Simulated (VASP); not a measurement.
PbC:

```
Pb C
1.0
     3.85225    0.00000    0.00000
    -1.92613    3.33615    0.00000
     0.00000    0.00000    3.75399
Pb C
1 1
Direct
  0.00000 0.00000 0.00000
  0.00000 0.00000 0.50000
```

The cell was generated, and may not be a known phase.

```yaml
Program: VASP 6.6.1
Task: relaxation of cell and atoms
Functional: PBE
Potentials_or_basis: VASP PAW PBE potentials, release 64 (Pb_d, C)
Cutoff: 600 eV
k_mesh: 6 × 6 × 5
Occupations: gaussian, width 0.2 eV
Spin: no spin polarisation
```

At the start: pressure 14.4 GPa; volume 24.12 Å³/atom.

Where does the relaxation end?

Over 15 steps the energy falls by 346.5 meV/atom and the volume is 35.09 Å³/atom (+45.5 %); space group P6/mmm (No. 191, to 0.1 Å) before and after.

The path:
```csv
step,energy change (eV),largest force (eV/Å),pressure (GPa),volume (Å³)
1,0.0000,0.0000,14.36,48.25
2,-0.4777,0.0000,-3.71,63.96
3,-0.5561,0.0000,-1.93,56.48
4,-0.5947,0.0000,-1.26,55.20
5,-0.5385,0.0000,6.48,51.69
6,-0.6137,0.0000,-0.03,54.27
7,-0.6165,0.0000,1.21,53.63
8,-0.6168,0.0000,0.85,53.79
9,-0.6267,0.0000,0.73,54.87
10,-0.6530,0.0000,0.50,58.14
11,-0.6875,0.0000,0.42,64.95
12,-0.6642,0.0000,0.81,79.58
13,-0.6917,0.0000,0.50,69.39
14,-0.6621,0.0000,-2.14,74.08
15,-0.6930,0.0000,-0.02,70.18
```

Final structure:
```yaml
crystal:
  lattice:
    - [4.45141, 0.00000, 0.00000]
    - [-2.22571, 3.85504, 0.00000]
    - [0.00000, 0.00000, 4.08951]
  atoms:
    - { symbol: Pb, position: [0.00000, 0.00000, 0.00000] }
    - { symbol: C, position: [0.00000, 0.00000, 0.50000] }
```

Caveat: the volume moved by over 15 % at a fixed basis, so the end points are rough.

Time and hardware: the PBE cell relaxation behind this (2 atoms in its input) needed 2.3 min on one MPI rank of Intel Xeon 8481C. Launch command: `mpirun -np 1 vasp_std > vasp.out`. The host was shared with other jobs, which can slow a run.
